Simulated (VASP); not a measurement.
# CoPt2O2 in VASP: notebook

CoPt2O2 is run at these levels: PBEsol; tasks: relaxation of the atoms, single point.

All numbers are computed with VASP 6.6.1; they aren't measurements. Logs are shortened: lines on timing, memory, paths and dates and some standing lists are left out, and cuts for length are marked.

## Step 1: The cell of the first run

The cell holds a slab with vacuum, 5 atoms: a = 2.810 Å, b = 2.810 Å, c = 22.899 Å, α = 90.00°, β = 90.00°, γ = 120.00°.

## Step 2: Relaxation of the atoms, PBEsol

File INCAR:

```
SYSTEM = CoPt2O2
PREC = Accurate
ENCUT = 520
EDIFF = 1E-7
ISMEAR = 0
SIGMA = 0.1
LREAL = .False.
LASPH = .True.
NELM = 80
ALGO = Normal
ISIF = 2
LWAVE = .False.
LCHARG = .False.
LDIPOL = .True.
IDIPOL = 3
DIPOL = 0.5 0.5 0.500
GGA = PS
IBRION = 2
NSW = 90
EDIFFG = -0.03
```

File KPOINTS:

```
regular mesh
0
Gamma
  12 12 1
  0 0 0
```

File POSCAR:

```
CoPt2O2
1.0
    2.8101831233      0.0000000000      0.0000000000
   -1.4050915616      2.4336899740      0.0000000000
    0.0000000000      0.0000000000     22.8988731680
Pt O Co
2 2 1
Selective dynamics
Direct
    0.6666666667      0.3333333333      0.3711973047  F F F
    0.3333333333      0.6666666667      0.6288026953  T T T
    0.6666666667      0.3333333333      0.4579356642  F F F
    0.3333333333      0.6666666667      0.5420643358  T T T
    0.0000000000      0.0000000000      0.5000000000  T T T
```

Potentials or basis: VASP PAW PBE potentials, release 64 (Pt, O, Co).

Started as:

```
cat potpaw_PBE.64/Pt/POTCAR potpaw_PBE.64/O/POTCAR potpaw_PBE.64/Co/POTCAR > POTCAR
mpirun -np 1 vasp_std > vasp.out
```

OUTCAR:

```text
SYSTEM = CoPt2O2
   PREC = Accurate
   ENCUT = 520
   EDIFF = 1E-7
   ISMEAR = 0
   LREAL = .False.
   LASPH = .True.
   NELM = 80
   ISIF = 2
   GGA = PS
   IBRION = 2
   NSW = 90
   EDIFFG = -0.03

 ion  position               nearest neighbor table
   1  0.667  0.333  0.371-   3 1.99
   2  0.333  0.667  0.629-   4 1.99
   3  0.667  0.333  0.458-   5 1.89   5 1.89   5 1.89   1 1.99
   4  0.333  0.667  0.542-   5 1.89   5 1.89   5 1.89   2 1.99
   5  0.000  0.000  0.500-   3 1.89   4 1.89   4 1.89   3 1.89   3 1.89   4 1.89

  LATTYP: Found a hexagonal cell.
 ALAT       =     2.8101831233
 C/A-ratio  =     8.1485341571

  Lattice vectors:

 A1 = (   2.8101831233,   0.0000000000,   0.0000000000)
 A2 = (  -1.4050915616,   2.4336899740,   0.0000000000)
 A3 = (   0.0000000000,   0.0000000000,  22.8988731680)

Analysis of symmetry for initial positions (statically):
=====================================================================
 Subroutine PRICEL returns:
 Original cell was already a primitive cell.

 Routine SETGRP: Setting up the symmetry group for a
 hexagonal supercell.

 Subroutine GETGRP returns: Found 12 space group operations
 (whereof 12 operations were pure point group operations)
 out of a pool of 24 trial point group operations.

The static configuration has the point symmetry D_3d.

Analysis of symmetry for dynamics (positions and initial velocities):
=====================================================================
 Subroutine PRICEL returns:
 Original cell was already a primitive cell.

 Routine SETGRP: Setting up the symmetry group for a
 hexagonal supercell.

 Subroutine GETGRP returns: Found 12 space group operations
 (whereof 12 operations were pure point group operations)
 out of a pool of 24 trial point group operations.

The dynamic configuration has the point symmetry D_3d.

Analysis of constrained symmetry for selective dynamics:
=====================================================================
 Subroutine PRICEL returns:
 Original cell was already a primitive cell.

 Routine SETGRP: Setting up the symmetry group for a
 hexagonal supercell.

 Subroutine GETGRP returns: Found  6 space group operations
 (whereof  6 operations were pure point group operations)
 out of a pool of 24 trial point group operations.

The constrained configuration has the point symmetry C_3v.

 Subroutine INISYM returns: Found  6 space group operations
 (whereof  6 operations are pure point group operations),
 and found     1 'primitive' translations

----------------------------------------------------------------------------------------

                                     Primitive cell

  volume of cell :     156.6080

  direct lattice vectors                    reciprocal lattice vectors
     2.810183123  0.000000000  0.000000000     0.355848696  0.205449340  0.000000000
    -1.405091562  2.433689974  0.000000000     0.000000000  0.410898681  0.000000000
     0.000000000  0.000000000 22.898873168     0.000000000  0.000000000  0.043670271

  length of vectors
     2.810183123  2.810183123 22.898873168     0.410898681  0.410898681  0.043670271

  position of ions in fractional coordinates (direct lattice)
     0.666666667  0.333333333  0.371197305
     0.333333333  0.666666667  0.628802695
     0.666666667  0.333333333  0.457935664
     0.333333333  0.666666667  0.542064336
     0.000000000  0.000000000  0.500000000

  ion indices of the primitive-cell ions
   primitive index   ion index
                 1           1
                 2           2
                 3           3
                 4           4
                 5           5

----------------------------------------------------------------------------------------

 KPOINTS: regular mesh

Automatic generation of k-mesh.
 Grid dimensions read from file:
 generate k-points for:   12   12    1

 Generating k-lattice:

  Cartesian coordinates                     Fractional coordinates (reciprocal lattice)
     0.029654058  0.017120778  0.000000000     0.083333333  0.000000000  0.000000000
     0.000000000  0.034241557  0.000000000     0.000000000  0.083333333  0.000000000
     0.000000000  0.000000000  0.043670271     0.000000000  0.000000000  1.000000000

  Length of vectors
     0.034241557  0.034241557  0.043670271

  Shift w.r.t. Gamma in fractional coordinates (k-lattice)
     0.000000000  0.000000000  0.000000000

 Subroutine IBZKPT returns following result:
 ===========================================

 Found     19 irreducible k-points:

 Following reciprocal coordinates:
            Coordinates               Weight
  0.000000  0.000000  0.000000      1.000000
  0.083333 -0.000000  0.000000      6.000000
  0.166667 -0.000000  0.000000      6.000000
  0.250000  0.000000  0.000000      6.000000
  0.333333 -0.000000  0.000000      6.000000
  0.416667  0.000000  0.000000      6.000000
[... 11 lines left out ...]
  0.333333  0.250000  0.000000     12.000000
  0.333333  0.333333  0.000000      2.000000
   k-points           NKPTS =     19   k-points in BZ     NKDIM =     19   number of bands    NBANDS=     24
   number of dos      NEDOS =    301   number of ions     NIONS =      5
   total plane-waves  NPLWV = 103680
   dimension x,y,z NGX =    24 NGY =   24 NGZ =  180
   dimension x,y,z NGXF=    48 NGYF=   48 NGZF=  360
   ions per type =               2   2   1
   NGX,Y,Z   is equivalent  to a cutoff of  14.20, 14.20, 13.07 a.u.
   NGXF,Y,Z  is equivalent  to a cutoff of  28.40, 28.40, 26.14 a.u.
 SYSTEM =  CoPt2O2
   PREC   = accura    normal or accurate (medium, high low for compatibility)
   ISTART =      0    job   : 0-new  1-cont  2-samecut
   ICHARG =      2    charge: 1-file 2-atom 10-const
   ISPIN  =      1    spin polarized calculation?
   LNONCOLLINEAR =      F non collinear calculations
   LSORBIT =      F    spin-orbit coupling
   LASPH  =      T    aspherical Exc in radial PAW
   ENCUT  =  520.0 eV  38.22 Ry    6.18 a.u.   5.23  5.23 42.58*2*pi/ulx,y,z
   NELM   =     80;   NELMIN=  2; NELMDL= -5     # of ELM steps
   EDIFF  = 0.1E-06   stopping-criterion for ELM
   LREAL  =      F    real-space projection
   EDIFFG = -.3E-01   stopping-criterion for IOM
   NSW    =     90    number of steps for IOM
   IBRION =      2    ionic relax: 0-MD 1-quasi-New 2-CG
   NFREE  =      1    steps in history (QN), initial steepest desc. (CG)
   ISIF   =      2    stress and relaxation
   ISYM   =      2    0-nonsym 1-usesym 2-fastsym
   POTIM  = 0.5000    time-step for ionic-motion
   TEBEG  =    0.0;   TEEND  =   0.0 temperature during run
   PSTRESS=    0.0 pullay stress
   NELECT =      41.0000    total number of electrons
   NUPDOWN=      -1.0000    fix difference up-down
   EMIN   =  10.00;   EMAX   =-10.00  energy-range for DOS
   EFERMI =   0.00;   METHOD = LEGACY
   ISMEAR =     0;   SIGMA  =   0.10  broadening in eV -4-tet -1-fermi 0-gaus
   EFERMI_NEDOS =   21; number of points for ismear=-14 and -15
   IALGO  =     38    algorithm
   IMIX   =      4    mixing-type and parameters
     AMIX     =   0.40;   BMIX     =  1.00
     AMIX_MAG =   1.60;   BMIX_MAG =  1.00
  volume/ion in A,a.u.               =      31.32       211.37
  Fermi-wavevector in a.u.,A,eV,Ry     =   1.047285  1.979081 14.922943  1.096805
  Thomas-Fermi vector in A             =   2.182158
   LORBIT       =      0    0 simple, 1 ext, 2 COOP (PROOUT), +10 PAW based schemes
   GGA     = PS    functional components
   LHFCALC =     F    Hartree Fock is set to
   AEXX    =    0.0000 exact exchange contribution
   IVDW    =     0    specifies the selected vdW correction
   LEPSILON=     F    determine dielectric tensor
   LRPA    =     F    only Hartree local field effects (RPA)
 conjugate gradient relaxation of ions
 non-spin polarized calculation
 Gauss-broadening in eV      SIGMA  =   0.10
  energy-cutoff  :      520.00
  volume of cell :      156.61
 maximum number of plane-waves:      4252
 NGX is ok and might be reduce to    24
   NGX = 11   NGY = 11   NGZ = 85

--------------------------------------- Ionic step        1  -------------------------------------------

 number of electron      41.0000009 magnetization

 Free energy of the ion-electron system (eV)
  ---------------------------------------------------
  ext. energy  EPLUGINS =         0.00000000
  ---------------------------------------------------
  free energy    TOTEN  =       -32.89428898 eV

  energy without entropy =      -32.85919145  energy(sigma->0) =      -32.87674022

------------------------ aborting loop because EDIFF is reached ----------------------------------------

  FORCE on cell =-STRESS in cart. coord.  units (eV):
  Direction    XX          YY          ZZ          XY          YZ          ZX
  --------------------------------------------------------------------------------------
  -------------------------------------------------------------------------------------
  Total       -4.2321071     -4.2321071      4.1296230     -0.0000000      0.0000000     -0.0000000
  in kB      -43.2965459    -43.2965459     42.2480821     -0.0000000      0.0000000     -0.0000000
  external PRESSURE =     -14.7816699 kB  Pullay stress =       0.0000000 kB
[... 20 lines left out ...]
  FREE ENERGIE OF THE ION-ELECTRON SYSTEM (eV)
  ---------------------------------------------------
  free  energy   TOTEN  =       -32.8942889807 eV

  energy  without entropy=      -32.8591914544  energy(sigma->0) =      -32.87674022

 dipolmoment           0.000000      0.000000     -0.001171 electrons x Angstroem

--------------------------------------- Ionic step        2  -------------------------------------------

 number of electron      41.0000010 magnetization

------------------------ aborting loop because EDIFF is reached ----------------------------------------
[... 36 lines left out ...]
 number of electron      41.0000010 magnetization

------------------------ aborting loop because EDIFF is reached ----------------------------------------

 vacuum level on the upper side and lower side of the slab       (xc-potential included)        -0.012        -0.083

  FORCE on cell =-STRESS in cart. coord.  units (eV):
  Direction    XX          YY          ZZ          XY          YZ          ZX
  --------------------------------------------------------------------------------------
  -------------------------------------------------------------------------------------
  Total       -4.4032172     -4.4032172      2.9079977     -0.0000000      0.0000000      0.0000000
  in kB      -45.0470858    -45.0470858     29.7502524     -0.0000000      0.0000000      0.0000000
  external PRESSURE =     -20.1146397 kB  Pullay stress =       0.0000000 kB
[... 143 lines left out ...]
--------------------------------------- Ionic step        7  -------------------------------------------

 number of electron      41.0000003 magnetization

 dipolmoment           0.000000      0.000000      0.005405 electrons x Angstroem

 Free energy of the ion-electron system (eV)
  ---------------------------------------------------
  ext. energy  EPLUGINS =         0.00000000
  ---------------------------------------------------
  free energy    TOTEN  =       -32.93474693 eV

  energy without entropy =      -32.90212934  energy(sigma->0) =      -32.91843814

 E-fermi :  -0.2741     XC(G=0):  -5.5190

 val. band max:       -0.2809886411   @ k =   0.2500   0.1667   0.0000
 cond. band min:      -0.2599151509   @ k =   0.4167   0.1667   0.0000
 fundamental gap:      0.0210734902
 Fermi energy:        -0.2740964389

 k-point     1 :       0.0000    0.0000    0.0000
  band No.  band energies     occupation
      1     -21.5965      2.00000
      2     -19.9957      2.00000
      3      -9.2062      2.00000
      4      -7.3289      2.00000
      5      -7.0181      2.00000
      6      -6.5435      2.00000
[... 502 lines left out ...]
     23       1.0742      0.00000
     24       5.3862      0.00000

------------------------ aborting loop because EDIFF is reached ----------------------------------------

 vacuum level on the upper side and lower side of the slab       (xc-potential included)         0.062        -0.078

  FORCE on cell =-STRESS in cart. coord.  units (eV):
  Direction    XX          YY          ZZ          XY          YZ          ZX
  --------------------------------------------------------------------------------------
  -------------------------------------------------------------------------------------
  Total       -5.3100701     -5.3100701      1.3144703     -0.0000000     -0.0000000      0.0000000
  in kB      -54.3246391    -54.3246391     13.4476803     -0.0000000     -0.0000000      0.0000000
  external PRESSURE =     -31.7338660 kB  Pullay stress =       0.0000000 kB
[... 20 lines left out ...]
  FREE ENERGIE OF THE ION-ELECTRON SYSTEM (eV)
  ---------------------------------------------------
  free  energy   TOTEN  =       -32.9347469313 eV

  energy  without entropy=      -32.9021293406  energy(sigma->0) =      -32.91843814

 reached required accuracy - stopping structural energy minimisation

 vacuum level on the upper side and lower side of the slab         5.332         5.189
```

It took 22 min on 1 thread of Intel Xeon 8259CL, shared host; peak memory 0.37 GiB.

What came out:

* Free energy: -32.9347 eV
* Energy gained by relaxing: 8.1 meV/atom
* Ionic steps: 7
* Band gap on the k mesh: zero (an odd number of electrons rules out a gap without spin polarisation)

The path:
```tsv
step	energy change (eV)	largest force on free atoms (eV/Å)	pressure (GPa)
1	0.0000	0.7948	-1.48
2	-0.0192	0.3402	-1.92
3	-0.0199	0.4677	-2.01
4	-0.0286	0.2536	-2.35
5	-0.0302	0.4638	-2.58
6	-0.0370	0.2673	-2.83
7	-0.0405	0.0090	-3.17
```

Final structure:
```xyz
5
Lattice="2.8102 0.0000 0.0000 -1.4051 2.4337 0.0000 0.0000 0.0000 22.8989" Properties=species:S:1:pos:R:3 pbc="T T T"
Pt    1.4051    0.8112    8.5000
Pt    0.0000    1.6225   14.5207
O     1.4051    0.8112   10.4862
O     0.0000    1.6225   12.4661
Co    2.8102    0.0000   11.4824
```

Caveat: the PAW data sets were made with another functional, which shifts forces and pressure a little; spin-orbit coupling is left out, which moves the levels of the heavy elements; an odd number of electrons without spin polarisation forces a metal; a magnetic or distorted state may lie lower; the run has no spin polarisation. With open d or f shells a metallic result of PBEsol can be an artefact of self-interaction; +U or a hybrid may open a gap.

## Step 3: Single point, PBEsol

File INCAR:

```
SYSTEM = CoPt2O2
ALGO = Normal ; DIPOL = 0.5 0.5 0.502
EDIFF = 1E-7 ; ENCUT = 520
GGA = PS ; IDIPOL = 3
ISIF = 2 ; ISMEAR = 0
LASPH = .True. ; LCHARG = .True.
LDIPOL = .True. ; LELF = .True.
LREAL = .False. ; LVACPOTAV = .True.
LVHAR = .True. ; LWAVE = .False.
NBANDS = 28 ; NELM = 100
PREC = Accurate ; SIGMA = 0.1
```

File KPOINTS:

```
k-points
0
Gamma
  12 12 1
  0 0 0
```

File POSCAR:

```
CoPt2O2
1.0
    2.8101831222      0.0000000000      0.0000000000
   -1.4050915611      2.4336899731      0.0000000000
    0.0000000000      0.0000000000     22.8988731693
Pt O Co
2 2 1
Direct
    0.6666666667      0.3333333333      0.3711973047
    0.3333333333      0.6666666667      0.6340005896
    0.6666666667      0.3333333333      0.4579356641
    0.3333333333      0.6666666667      0.5443031838
    0.0000000000      0.0000000000      0.5013546779
```

Potentials or basis: VASP PAW PBE potentials, release 64 (Pt, O, Co).

Started as:

```
cat potpaw_PBE.64/Pt/POTCAR potpaw_PBE.64/O/POTCAR potpaw_PBE.64/Co/POTCAR > POTCAR
mpirun -np 1 vasp_std > vasp.out
```

It took 8.4 min on 1 thread of Intel Xeon Platinum 8488C (Sapphire Rapids), shared host; peak memory 0.35 GiB.

Results (log left out):

| Property | Result |
| --- | --- |
| Free energy | -32.9347 eV |
| Largest force | 0.695 eV/Å |
| Band gap on the k mesh | zero (an odd number of electrons rules out a gap without spin polarisation) |

Forces in eV/Å, atoms in the order of the input:
```
Pt   0.000  0.000 -0.695
Pt   0.000  0.000  0.008
O    0.000  0.000  0.658
O    0.000  0.000  0.003
Co   0.000  0.000  0.026
```

Levels at points of the mesh, in eV from the Fermi level:
| k point | band 18 | band 19 | band 20 | band 21 | band 22 | band 23 |
| --- | --- | --- | --- | --- | --- | --- |
| (0.00, 0.00, 0.00) | -1.03 | -1.03 | -0.80 | -0.56 | -0.56 | -0.21 |
| (0.50, 0.00, 0.00) | -0.21 | 0.13 | 0.34 | 0.49 | 1.62 | 1.62 |

Caveat: the PAW data sets were made with another functional, which shifts forces and pressure a little; spin-orbit coupling is left out, which moves the levels of the heavy elements; an odd number of electrons without spin polarisation forces a metal; a magnetic or distorted state may lie lower; the run has no spin polarisation.

[end of part 1 of 2]

The gap in the log of VASP goes by the Fermi energy; the results here count the filled bands.